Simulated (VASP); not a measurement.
# Bi2Pd3Br (R3m) in VASP: single point with PBE

Aim: the single point of Bi2Pd3Br with PBE.

Everything below comes from runs of VASP 6.6.1. Logs are shortened: lines on timing, memory, paths and dates and some standing lists are left out, and cuts for length are marked.

## Step 1: The cell of the first run

The structure is trigonal, space group R3m (No. 160). Conventional cell: a = 6.129 Å, b = 6.129 Å, c = 13.136 Å, α = 90.00°, β = 90.00°, γ = 120.00°. Within 3.8 Å of Bi (site symmetry 3m) lie 9 Pd at 2.78 to 3.75 Å and 3 Bi at 3.54 Å and 3 Br at 3.55 Å. Bi (site symmetry 3m) has 6 Pd at 2.78 to 2.86 Å and 3 Bi at 3.54 Å and 3 Br at 3.56 Å within 3.7 Å. Within 3.5 Å of Pd (site symmetry m) lie 1 Br at 2.65 Å and 3 Bi at 2.78 to 2.86 Å and 4 Pd at 2.91 to 3.22 Å. Within 3.6 Å of Br (site symmetry 3m) lie 3 Pd at 2.65 Å and 6 Bi at 3.55 to 3.56 Å.

The cell was generated, and may not be a known phase.

## Step 2: Single point, PBE

INCAR reads:

```
ALGO = Normal
EDIFF = 1E-6
ENCUT = 500
GGA = PE
GGA_COMPAT = F
ISIF = 2
ISMEAR = 0
LASPH = T
LCHARG = T
LELF = T
LREAL = F
LVHAR = T
LWAVE = F
NBANDS = 42
NELM = 120
PREC = Accurate
SIGMA = 0.2
```

KPOINTS reads:

```
k-points
0
Gamma
  3 3 3
```

POSCAR reads:

```
Bi2Pd3Br
1.0
    3.0647144832      1.7694137319      4.3788009287
   -3.0647144832      1.7694137319      4.3788009287
    0.0000000000     -3.5388274637      4.3788009287
Bi Pd Br
2 3 1
Direct
    0.6034366916      0.6034366916      0.6034366916
    0.9483020918      0.9483020918      0.9483020918
   -0.0695760837      0.4558002621     -0.0695760837
   -0.0695760837     -0.0695760837      0.4558002621
    0.4558002621     -0.0695760837     -0.0695760837
    0.2494444319      0.2494444319      0.2494444319
```

Potentials or basis: VASP PAW PBE potentials, release 64 (Bi_d, Pd, Br).

Run with:

```bash
> cat potpaw_PBE.64/Bi_d/POTCAR potpaw_PBE.64/Pd/POTCAR potpaw_PBE.64/Br/POTCAR > POTCAR
> mpirun -np 1 vasp_std > vasp.out
```

OUTCAR:

```text
EDIFF = 1E-6
   ENCUT = 500
   GGA = PE
   ISIF = 2
   ISMEAR = 0
   LASPH = T
   LREAL = F
   NELM = 120
   PREC = Accurate

 ion  position               nearest neighbor table
   1  0.603  0.603  0.603-   3 2.78   5 2.78   4 2.78   2 3.54   2 3.54   2 3.54
   2  0.948  0.948  0.948-   4 2.78   3 2.78   5 2.78   4 2.86   3 2.86   5 2.86   1 3.54   1 3.54
                             1 3.54
   3  0.930  0.456  0.930-   6 2.65   2 2.78   1 2.78   2 2.86   5 2.91   4 2.91   5 3.22   4 3.22

   4  0.930  0.930  0.456-   6 2.65   2 2.78   1 2.78   2 2.86   3 2.91   5 2.91   5 3.22   3 3.22

   5  0.456  0.930  0.930-   6 2.65   2 2.78   1 2.78   2 2.86   3 2.91   4 2.91   3 3.22   4 3.22

   6  0.249  0.249  0.249-   3 2.65   5 2.65   4 2.65

  LATTYP: Found a trigonal (rhomboedric) cell.
 ALAT       =     5.6300264112
 COS(alpha) =     0.4073624398

  Lattice vectors:

 A1 = (   3.0647144832,   1.7694137319,   4.3788009287)
 A2 = (  -3.0647144832,   1.7694137319,   4.3788009287)
 A3 = (   0.0000000000,  -3.5388274637,   4.3788009287)

Analysis of symmetry for initial positions (statically):
=====================================================================
 Subroutine PRICEL returns:
 Original cell was already a primitive cell.

 Routine SETGRP: Setting up the symmetry group for a
 trigonal (rhombohedral) supercell.

 Subroutine GETGRP returns: Found  6 space group operations
 (whereof  6 operations were pure point group operations)
 out of a pool of 12 trial point group operations.

The static configuration has the point symmetry C_3v.

Analysis of symmetry for dynamics (positions and initial velocities):
=====================================================================
 Subroutine PRICEL returns:
 Original cell was already a primitive cell.

 Routine SETGRP: Setting up the symmetry group for a
 trigonal (rhombohedral) supercell.

 Subroutine GETGRP returns: Found  6 space group operations
 (whereof  6 operations were pure point group operations)
 out of a pool of 12 trial point group operations.

The dynamic configuration has the point symmetry C_3v.

 Subroutine INISYM returns: Found  6 space group operations
 (whereof  6 operations are pure point group operations),
 and found     1 'primitive' translations

----------------------------------------------------------------------------------------

                                     Primitive cell

  volume of cell :     142.4708

  direct lattice vectors                    reciprocal lattice vectors
     3.064714483  1.769413732  4.378800929     0.163147335  0.094193158  0.076124341
    -3.064714483  1.769413732  4.378800929    -0.163147335  0.094193158  0.076124341
     0.000000000 -3.538827464  4.378800929     0.000000000 -0.188386315  0.076124341

  length of vectors
     5.630026411  5.630026411  5.630026411     0.203185430  0.203185430  0.203185430

  position of ions in fractional coordinates (direct lattice)
     0.603436692  0.603436692  0.603436692
     0.948302092  0.948302092  0.948302092
     0.930423916  0.455800262  0.930423916
     0.930423916  0.930423916  0.455800262
     0.455800262  0.930423916  0.930423916
     0.249444432  0.249444432  0.249444432

  ion indices of the primitive-cell ions
   primitive index   ion index
                 1           1
                 2           2
                 3           3
                 4           4
                 5           5
                 6           6

----------------------------------------------------------------------------------------

 KPOINTS: k-points

Automatic generation of k-mesh.
 Grid dimensions read from file:
 generate k-points for:    3    3    3

 Generating k-lattice:

  Cartesian coordinates                     Fractional coordinates (reciprocal lattice)
     0.054382445  0.031397719  0.025374780     0.333333333 -0.000000000  0.000000000
    -0.054382445  0.031397719  0.025374780    -0.000000000  0.333333333  0.000000000
     0.000000000 -0.062795438  0.025374780     0.000000000  0.000000000  0.333333333

  Length of vectors
     0.067728477  0.067728477  0.067728477

  Shift w.r.t. Gamma in fractional coordinates (k-lattice)
     0.000000000  0.000000000  0.000000000

 Subroutine IBZKPT returns following result:
 ===========================================

 Found      6 irreducible k-points:

 Following reciprocal coordinates:
            Coordinates               Weight
  0.000000  0.000000  0.000000      1.000000
  0.333333 -0.000000  0.000000      6.000000
  0.333333  0.333333  0.000000      6.000000
 -0.333333  0.333333  0.000000      6.000000
  0.333333  0.333333  0.333333      2.000000
 -0.333333  0.333333  0.333333      6.000000
   k-points           NKPTS =      6   k-points in BZ     NKDIM =      6   number of bands    NBANDS=     42
   number of dos      NEDOS =    301   number of ions     NIONS =      6
   total plane-waves  NPLWV =  74088
   dimension x,y,z NGX =    42 NGY =   42 NGZ =   42
   dimension x,y,z NGXF=    84 NGYF=   84 NGZF=   84
   ions per type =               2   3   1
   NGX,Y,Z   is equivalent  to a cutoff of  12.40, 12.40, 12.40 a.u.
   NGXF,Y,Z  is equivalent  to a cutoff of  24.80, 24.80, 24.80 a.u.
 SYSTEM =  unknown system
   PREC   = accura    normal or accurate (medium, high low for compatibility)
   ISTART =      0    job   : 0-new  1-cont  2-samecut
   ICHARG =      2    charge: 1-file 2-atom 10-const
   ISPIN  =      1    spin polarized calculation?
   LNONCOLLINEAR =      F non collinear calculations
   LSORBIT =      F    spin-orbit coupling
   LASPH  =      T    aspherical Exc in radial PAW
   ENCUT  =  500.0 eV  36.75 Ry    6.06 a.u.  10.26 10.26 10.26*2*pi/ulx,y,z
   NELM   =    120;   NELMIN=  2; NELMDL= -5     # of ELM steps
   EDIFF  = 0.1E-05   stopping-criterion for ELM
   LREAL  =      F    real-space projection
   EDIFFG = 0.1E-04   stopping-criterion for IOM
   NSW    =      0    number of steps for IOM
   IBRION =     -1    ionic relax: 0-MD 1-quasi-New 2-CG
   NFREE  =      0    steps in history (QN), initial steepest desc. (CG)
   ISIF   =      2    stress and relaxation
   ISYM   =      2    0-nonsym 1-usesym 2-fastsym
   POTIM  = 0.5000    time-step for ionic-motion
   TEBEG  =    0.0;   TEEND  =   0.0 temperature during run
   PSTRESS=    0.0 pullay stress
   NELECT =      67.0000    total number of electrons
   NUPDOWN=      -1.0000    fix difference up-down
   EMIN   =  10.00;   EMAX   =-10.00  energy-range for DOS
   EFERMI =   0.00;   METHOD = LEGACY
   ISMEAR =     0;   SIGMA  =   0.20  broadening in eV -4-tet -1-fermi 0-gaus
   EFERMI_NEDOS =   21; number of points for ismear=-14 and -15
   IALGO  =     38    algorithm
   IMIX   =      4    mixing-type and parameters
     AMIX     =   0.40;   BMIX     =  1.00
     AMIX_MAG =   1.60;   BMIX_MAG =  1.00
  volume/ion in A,a.u.               =      23.75       160.24
  Fermi-wavevector in a.u.,A,eV,Ry     =   1.273086  2.405784 22.051622  1.620748
  Thomas-Fermi vector in A             =   2.405929
   LORBIT       =      0    0 simple, 1 ext, 2 COOP (PROOUT), +10 PAW based schemes
   GGA     = PE    functional components
   LHFCALC =     F    Hartree Fock is set to
   AEXX    =    0.0000 exact exchange contribution
   IVDW    =     0    specifies the selected vdW correction
   LEPSILON=     F    determine dielectric tensor
   LRPA    =     F    only Hartree local field effects (RPA)
 non-spin polarized calculation
 Gauss-broadening in eV      SIGMA  =   0.20
  energy-cutoff  :      500.00
  volume of cell :      142.47
 maximum number of plane-waves:      3634
 NGX is ok and might be reduce to    42

 number of electron      67.0000003 magnetization

 Free energy of the ion-electron system (eV)
  ---------------------------------------------------
  ext. energy  EPLUGINS =         0.00000000
  ---------------------------------------------------
  free energy    TOTEN  =       -25.56638380 eV

  energy without entropy =      -25.45739925  energy(sigma->0) =      -25.51189153

 E-fermi :   6.5252     XC(G=0): -10.5681

 val. band max:        6.4590218687   @ k =   0.3333   0.3333   0.3333
 cond. band min:       6.5785819783   @ k =   0.3333  -0.0000   0.0000
 fundamental gap:      0.1195601095
 Fermi energy:         6.5251566243

 k-point     1 :       0.0000    0.0000    0.0000
  band No.  band energies     occupation
      1     -16.1260      2.00000
      2     -16.1260      2.00000
      3     -16.0608      2.00000
      4     -16.0608      2.00000
      5     -16.0331      2.00000
      6     -16.0331      2.00000
[... 34 lines left out ...]
     41      10.9381      0.00000
     42      10.9381      0.00000

 k-point     2 :       0.3333   -0.0000    0.0000
  band No.  band energies     occupation
      1     -16.1370      2.00000
      2     -16.1322      2.00000
      3     -16.0597      2.00000
      4     -16.0542      2.00000
      5     -16.0361      2.00000
      6     -16.0312      2.00000
[... 34 lines left out ...]
     41      13.0415      0.00000
     42      13.3929      0.00000

 k-point     3 :       0.3333    0.3333    0.0000
  band No.  band energies     occupation
      1     -16.1359      2.00000
      2     -16.1327      2.00000
      3     -16.0612      2.00000
      4     -16.0467      2.00000
      5     -16.0365      2.00000
      6     -16.0312      2.00000
[... 34 lines left out ...]
     41      12.4898      0.00000
     42      12.5588      0.00000

 k-point     4 :      -0.3333    0.3333    0.0000
  band No.  band energies     occupation
      1     -16.1481      2.00000
      2     -16.1253      2.00000
      3     -16.0689      2.00000
      4     -16.0461      2.00000
      5     -16.0318      2.00000
      6     -16.0265      2.00000
[... 34 lines left out ...]
     41      12.8077      0.00000
     42      12.9504      0.00000

 k-point     5 :       0.3333    0.3333    0.3333
  band No.  band energies     occupation
      1     -16.1258      2.00000
      2     -16.1258      2.00000
      3     -16.0536      2.00000
      4     -16.0536      2.00000
      5     -16.0330      2.00000
      6     -16.0330      2.00000
[... 34 lines left out ...]
     41      13.0011      0.00000
     42      13.7065      0.00000

 k-point     6 :      -0.3333    0.3333    0.3333
  band No.  band energies     occupation
      1     -16.1362      2.00000
      2     -16.1321      2.00000
      3     -16.0581      2.00000
      4     -16.0465      2.00000
      5     -16.0347      2.00000
      6     -16.0314      2.00000
[... 34 lines left out ...]
     41      13.2781      0.00000
     42      14.3106      0.00000

------------------------ aborting loop because EDIFF is reached ----------------------------------------

  FORCE on cell =-STRESS in cart. coord.  units (eV):
  Direction    XX          YY          ZZ          XY          YZ          ZX
  --------------------------------------------------------------------------------------
  -------------------------------------------------------------------------------------
  Total        0.1678521      0.1678521     -0.0104882      0.0000000     -0.0000000      0.0000000
  in kB        1.8876061      1.8876061     -0.1179469      0.0000000     -0.0000000      0.0000000
  external PRESSURE =       1.2190885 kB  Pullay stress =       0.0000000 kB

 VOLUME and BASIS-vectors are now :
 -----------------------------------------------------------------------------
  energy-cutoff  :      500.00
  volume of cell :      142.47
      direct lattice vectors                 reciprocal lattice vectors
     3.064714483  1.769413732  4.378800929     0.163147335  0.094193158  0.076124341
    -3.064714483  1.769413732  4.378800929    -0.163147335  0.094193158  0.076124341
     0.000000000 -3.538827464  4.378800929     0.000000000 -0.188386315  0.076124341

 POSITION                                       TOTAL-FORCE (eV/Angst)
 -----------------------------------------------------------------------------------
      0.00000      0.00000      7.92699         0.000000      0.000000      0.003996
      0.00000      0.00000     12.45728         0.000000     -0.000000     -0.036897
      1.45459     -0.83981     10.14414        -0.021053      0.012155      0.016030
      0.00000      1.67961     10.14414         0.000000     -0.024309      0.016030
     -1.45459     -0.83981     10.14414         0.021053      0.012155      0.016030
      0.00000      0.00000      3.27680         0.000000     -0.000000     -0.015189
 -----------------------------------------------------------------------------------
    total drift:                                0.000000      0.000000     -0.000798

  FREE ENERGIE OF THE ION-ELECTRON SYSTEM (eV)
  ---------------------------------------------------
  free  energy   TOTEN  =       -25.5663837995 eV

  energy  without entropy=      -25.4573992546  energy(sigma->0) =      -25.51189153
```

It took 44 s on 1 thread of Intel Xeon (Emerald Rapids), shared host; peak memory 0.26 GiB.

What came out:

| Item | Value |
| --- | --- |
| Free energy | -25.5664 eV |
| Pressure | 0.1 GPa |
| Largest force | 0.037 eV/Å |
| Band gap on the k mesh | zero (an odd number of electrons rules out a gap without spin polarisation) |

Forces in eV/Å, atoms in the order of the input:
```
Bi   0.000  0.000  0.004
Bi   0.000  0.000 -0.037
Pd  -0.021  0.012  0.016
Pd   0.000 -0.024  0.016
Pd   0.021  0.012  0.016
Br   0.000  0.000 -0.015
```

Stress tensor (GPa, compression positive):
```
 0.19  0.00  0.00
 0.00  0.19  0.00
 0.00  0.00 -0.01
```

Levels at points of the mesh, in eV from the Fermi level:
```tsv
k point	band 32	band 33	band 34	band 35	band 36	band 37
(0.00, 0.00, 0.00)	-0.65	-0.65	-0.50	0.81	2.10	2.10
```

Caveat: the k points lie up to 0.43 Å⁻¹ apart, too coarse for converged energies and pressures of a metal; spin-orbit coupling is left out, which moves the levels of the heavy elements.

The gap in the log of VASP goes by the Fermi energy; the results here count the filled bands.